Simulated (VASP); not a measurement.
# Cu2O (Pn-3m) in VASP: elastic constants with PBE

Aim: the elastic constants of Cu2O with PBE.

Program: VASP 6.6.1. These are calculated values, not measurements. Logs are shortened: lines on timing, memory, paths and dates and some standing lists are left out, and cuts for length are marked.

**1. The cell of the first run**

It takes space group Pn-3m (No. 224, cubic). The conventional cell has a = 4.260 Å, b = 4.260 Å, c = 4.260 Å, α = 90.00°, β = 90.00°, γ = 90.00°. Within 2.4 Å of Cu (site symmetry -3m) lie 2 O at 1.84 Å. Within 2.4 Å of O (site symmetry -43m) lie 4 Cu at 1.84 Å.

**2. Elastic constants, PBE**

Contents of INCAR:

```
SYSTEM = Cu2O
PREC = Accurate ; ENCUT = 600
EDIFF = 1E-8 ; ISMEAR = 0
SIGMA = 0.01 ; LREAL = .FALSE.
LASPH = .TRUE. ; NELM = 120
ALGO = Normal ; ISIF = 3
LWAVE = .FALSE. ; LCHARG = .FALSE.
GGA = PE ; NBANDS = 37
IBRION = 6 ; NFREE = 2
POTIM = 0.015 ; NSW = 1
GGA_COMPAT = .FALSE.
```

Contents of KPOINTS:

```
Automatic mesh
0
G
  6 6 6
  0 0 0
```

Contents of POSCAR:

```
Cu2O
1.0
    4.2600000000      0.0000000000      0.0000000000
    0.0000000000      4.2600000000      0.0000000000
    0.0000000000      0.0000000000      4.2600000000
Cu O
4 2
Direct
    0.2500000000      0.2500000000      0.2500000000
    0.2500000000      0.7500000000      0.7500000000
    0.7500000000      0.7500000000      0.2500000000
    0.7500000000      0.2500000000      0.7500000000
    0.0000000000      0.0000000000      0.0000000000
    0.5000000000      0.5000000000      0.5000000000
```

Potentials or basis: VASP PAW PBE potentials, release 64 (Cu, O).

On the command line:

```console
$ cat potpaw_PBE.64/Cu/POTCAR potpaw_PBE.64/O/POTCAR > POTCAR
$ mpirun -np 1 vasp_std > vasp.out
```

OUTCAR:

```text
SYSTEM = Cu2O
   PREC = Accurate
   ENCUT = 600
   EDIFF = 1E-8
   ISMEAR = 0
   LREAL = .FALSE.
   LASPH = .TRUE.
   NELM = 120
   ISIF = 3
   GGA = PE
   IBRION = 6
   NFREE = 2
   POTIM = 0.015
   NSW = 1

 ion  position               nearest neighbor table
   1  0.250  0.250  0.250-   5 1.84   6 1.84
   2  0.250  0.750  0.750-   5 1.84   6 1.84
   3  0.750  0.750  0.250-   5 1.84   6 1.84
   4  0.750  0.250  0.750-   5 1.84   6 1.84
   5  0.000  0.000  0.000-   1 1.84   2 1.84   3 1.84   4 1.84
   6  0.500  0.500  0.500-   1 1.84   2 1.84   3 1.84   4 1.84

  LATTYP: Found a simple cubic cell.
 ALAT       =     4.2600000000

  Lattice vectors:

 A1 = (   4.2600000000,   0.0000000000,   0.0000000000)
 A2 = (   0.0000000000,   4.2600000000,   0.0000000000)
 A3 = (   0.0000000000,   0.0000000000,   4.2600000000)

Analysis of symmetry for initial positions (statically):
=====================================================================
 Subroutine PRICEL returns:
 Original cell was already a primitive cell.

 Routine SETGRP: Setting up the symmetry group for a
 simple cubic supercell.

 Subroutine GETGRP returns: Found 48 space group operations
 (whereof 24 operations were pure point group operations)
 out of a pool of 48 trial point group operations.

The static configuration has the point symmetry T_d .
 The point group associated with its full space group is O_h .

Analysis of symmetry for dynamics (positions and initial velocities):
=====================================================================
 Subroutine PRICEL returns:
 Original cell was already a primitive cell.

 Routine SETGRP: Setting up the symmetry group for a
 simple cubic supercell.

 Subroutine GETGRP returns: Found 48 space group operations
 (whereof 24 operations were pure point group operations)
 out of a pool of 48 trial point group operations.

The dynamic configuration has the point symmetry T_d .
 The point group associated with its full space group is O_h .

 Subroutine INISYM returns: Found 48 space group operations
 (whereof 24 operations are pure point group operations),
 and found     1 'primitive' translations

----------------------------------------------------------------------------------------

                                     Primitive cell

  volume of cell :      77.3088

  direct lattice vectors                    reciprocal lattice vectors
     4.260000000  0.000000000  0.000000000     0.234741784  0.000000000  0.000000000
     0.000000000  4.260000000  0.000000000     0.000000000  0.234741784  0.000000000
     0.000000000  0.000000000  4.260000000     0.000000000  0.000000000  0.234741784

  length of vectors
     4.260000000  4.260000000  4.260000000     0.234741784  0.234741784  0.234741784

  position of ions in fractional coordinates (direct lattice)
     0.250000000  0.250000000  0.250000000
     0.250000000  0.750000000  0.750000000
     0.750000000  0.750000000  0.250000000
     0.750000000  0.250000000  0.750000000
     0.000000000  0.000000000  0.000000000
     0.500000000  0.500000000  0.500000000

  ion indices of the primitive-cell ions
   primitive index   ion index
                 1           1
                 2           2
                 3           3
                 4           4
                 5           5
                 6           6

----------------------------------------------------------------------------------------
[... 227 lines left out ...]
  FREE ENERGIE OF THE ION-ELECTRON SYSTEM (eV)
  ---------------------------------------------------
  free  energy   TOTEN  =       -27.2221245669 eV

  energy  without entropy=      -27.2221245669  energy(sigma->0) =      -27.22212457

 E-fermi :   4.6728     XC(G=0): -10.9655

 val. band max:        4.6197011874   @ k =   0.0000   0.0000   0.0000
 cond. band min:       5.1127810574   @ k =   0.0000   0.0000   0.0000
 fundamental gap:      0.4930798700
 Fermi energy:         4.6728200900

 k-point     1 :       0.0000    0.0000    0.0000
  band No.  band energies     occupation
      1     -15.4297      2.00000
      2     -14.7202      2.00000
      3      -2.5533      2.00000
      4      -2.4908      2.00000
      5      -2.4908      2.00000
      6      -0.1623      2.00000
[... 949 lines left out ...]
     36      12.0082      0.00000
     37      14.9949      0.00000

 [... further k-points ...]

[... ionic steps 4 to 14 ...]

--------------------------------------- Ionic step       15  -------------------------------------------

 number of electron      55.9999982 magnetization

------------------------ aborting loop because EDIFF is reached ----------------------------------------
[... 75 lines left out ...]
--------------------------------------- Ionic step       17  -------------------------------------------

 number of electron      55.9999973 magnetization

 Free energy of the ion-electron system (eV)
  ---------------------------------------------------
  ext. energy  EPLUGINS =         0.00000000
  ---------------------------------------------------
  free energy    TOTEN  =       -27.25649219 eV

  energy without entropy =      -27.25649219  energy(sigma->0) =      -27.25649219

 E-fermi :   4.9192     XC(G=0): -11.0457

 val. band max:        4.7747651621   @ k =   0.0000   0.0000   0.0000
 cond. band min:       5.3126717077   @ k =   0.0000   0.0000   0.0000
 fundamental gap:      0.5379065456
 Fermi energy:         4.9191500927

 k-point     1 :       0.0000    0.0000    0.0000
  band No.  band energies     occupation
      1     -15.3873      2.00000
      2     -14.6492      2.00000
      3      -2.4898      2.00000
      4      -2.4739      2.00000
      5      -2.4590      2.00000
      6      -0.0897      2.00000
[... 949 lines left out ...]
     36      13.5509      0.00000
     37      13.7163      0.00000

 [... further k-points ...]

------------------------ aborting loop because EDIFF is reached ----------------------------------------

  FORCE on cell =-STRESS in cart. coord.  units (eV):
  Direction    XX          YY          ZZ          XY          YZ          ZX
  --------------------------------------------------------------------------------------
  -------------------------------------------------------------------------------------
  Total        1.9175754      1.9249255      1.9249255      0.0000000     -0.2475446      0.0000000
  in kB       39.7405828     39.8929099     39.8929099      0.0000000     -5.1302106      0.0000000
  external PRESSURE =      39.8421342 kB  Pullay stress =       0.0000000 kB
[... 21 lines left out ...]
  FREE ENERGIE OF THE ION-ELECTRON SYSTEM (eV)
  ---------------------------------------------------
  free  energy   TOTEN  =       -27.2564921948 eV

  energy  without entropy=      -27.2564921948  energy(sigma->0) =      -27.25649219

 INTERNAL STRAIN TENSORS FROM STRAINED CELLS
 ============================================

 INTERNAL STRAIN TENSOR FOR ION    1 for displacements in x,y,z  (eV/Angst):
          X           Y           Z          XY          YZ          ZX
  --------------------------------------------------------------------------------
  x    -0.00000     0.00000    -0.00000     0.00000     0.00000     0.00000
  y    -0.00000     0.00000     0.00000    -0.00000     0.00000     0.00000
  z    -0.00000     0.00000    -0.00000     0.00000    -0.00000    -0.00000

 INTERNAL STRAIN TENSORS FROM DISPLACED ATOMS
 ============================================

 INTERNAL STRAIN TENSOR FOR ION    1 for displacements in x,y,z  (eV/Angst):
          X           Y           Z          XY          YZ          ZX
  --------------------------------------------------------------------------------
  x    -0.00000     0.00000     0.00000     0.00000    -0.00000    -0.00000
  y     0.00000    -0.00000     0.00000    -0.00000     0.00000    -0.00000
  z     0.00000     0.00000    -0.00000    -0.00000    -0.00000     0.00000

 INTERNAL STRAIN TENSOR FOR ION    6 for displacements in x,y,z  (eV/Angst):
          X           Y           Z          XY          YZ          ZX
  --------------------------------------------------------------------------------
  x    -0.00000     0.00000     0.00000    -0.00000   -16.50059     0.00000
  y    -0.00000     0.00000    -0.00000     0.00000    -0.00000   -16.50059
  z     0.00000     0.00000    -0.00000   -16.50059     0.00000    -0.00000

 Eigenvectors and eigenvalues of the dynamical matrix
 ----------------------------------------------------

   1 f  =   19.324632 THz   121.420247 2PiTHz  644.600354 cm-1    79.920222 meV
             X         Y         Z           dx          dy          dz
      1.065000  1.065000  1.065000     0.060073    0.028703    0.040874
      1.065000  3.195000  3.195000     0.201669   -0.194642   -0.182470
      3.195000  3.195000  1.065000     0.060073    0.028703   -0.040874
      3.195000  1.065000  3.195000     0.201669   -0.194642    0.182470
      0.000000  0.000000  0.000000    -0.522029    0.330956   -0.000000
      2.130000  2.130000  2.130000    -0.522029    0.330956    0.000000
[... 145 lines left out ...]
  18 f/i=    0.009044 THz     0.056828 2PiTHz    0.301690 cm-1     0.037405 meV
             X         Y         Z           dx          dy          dz
      1.065000  1.065000  1.065000     0.064686    0.098968   -0.456670
      1.065000  3.195000  3.195000     0.063797    0.099127   -0.456511
      3.195000  3.195000  1.065000     0.063553    0.097835   -0.456266
      3.195000  1.065000  3.195000     0.064930    0.097994   -0.456426
      0.000000  0.000000  0.000000     0.032142    0.049273   -0.228385
      2.130000  2.130000  2.130000     0.032142    0.049273   -0.228385

--------------------------------------------------------------------------------------------------------

 ELASTIC MODULI CONTR FROM IONIC RELAXATION (kBar)
 Direction    XX          YY          ZZ          XY          YZ          ZX
 --------------------------------------------------------------------------------
 XX          -0.0000      0.0000      0.0000      0.0000     -0.0000     -0.0000
 YY           0.0000     -0.0000      0.0000      0.0000      0.0000      0.0000
 ZZ           0.0000      0.0000     -0.0000     -0.0000      0.0000     -0.0000
 XY           0.0000      0.0000     -0.0000   -695.6637     -0.0000     -0.0000
 YZ          -0.0000      0.0000      0.0000     -0.0000   -695.6637      0.0000
 ZX          -0.0000      0.0000     -0.0000     -0.0000      0.0000   -695.6637
 --------------------------------------------------------------------------------

 TOTAL ELASTIC MODULI (kBar)
 Direction    XX          YY          ZZ          XY          YZ          ZX
 --------------------------------------------------------------------------------
 XX        1334.4823   1200.4441   1200.4441      0.0000     -0.0000     -0.0000
 YY        1200.4441   1334.4823   1200.4441      0.0000     -0.0000      0.0000
 ZZ        1200.4441   1200.4441   1334.4823     -0.0000      0.0000     -0.0000
 XY           0.0000      0.0000     -0.0000     32.0397     -0.0000     -0.0000
 YZ          -0.0000     -0.0000      0.0000     -0.0000     32.0397      0.0000
 ZX          -0.0000      0.0000     -0.0000     -0.0000      0.0000     32.0397
 --------------------------------------------------------------------------------
```

Wall time 52 min (1 thread of Intel Xeon Platinum 8259CL at 2.50GHz (Skylake/Cascade Lake), shared host); peak memory 0.49 GiB.

Results:

- Elastic constants C11, C12, C44: 137, 124, 3 GPa
- Voigt bulk modulus: 128 GPa
- Highest phonon frequency at Γ, LO-TO splitting left out: 645 cm⁻¹

Phonon frequencies in cm⁻¹ (negative: imaginary):
```
              q point                                                   frequencies
(0.000, 0.000, 0.000)  0 0 0 66 66 66 86 86 141 141 141 358 525 525 525 645 645 645
```

Elastic tensor in Voigt notation (GPa, in the Cartesian axes of the cell as first typed):
```
137 124 124   0   0   0
124 137 124   0   0   0
124 124 137   0   0   0
  0   0   0   3   0   0
  0   0   0   0   3   0
  0   0   0   0   0   3
```

Clamped-ion elastic tensor (GPa):
```
137 124 124   0   0   0
124 137 124   0   0   0
124 124 137   0   0   0
  0   0   0  73   0   0
  0   0   0   0  73   0
  0   0   0   0   0  73
```

Note on the elastic constants: the cell is under a pressure of 4.0 GPa, the mean of the first three numbers on the first "in kB" line of OUTCAR. That line isn't among those quoted here. By convention, VASP's IBRION = 6 tables give the curvature of the energy in logarithmic strain, while the moduli and stability follow from the slopes of stress against strain. In a stressed cell the two differ by the pressure in the nine constants of the upper-left block (C11, C12, …, C33). So 4.0 GPa was added to those nine, and the others, such as C44, are unchanged. That makes C11 137 GPa in place of 133, and the Voigt bulk modulus 128 GPa in place of 125. The table in the OUTCAR excerpt is as VASP printed it.

Caveat: the cell is under stress, which shifts elastic constants.
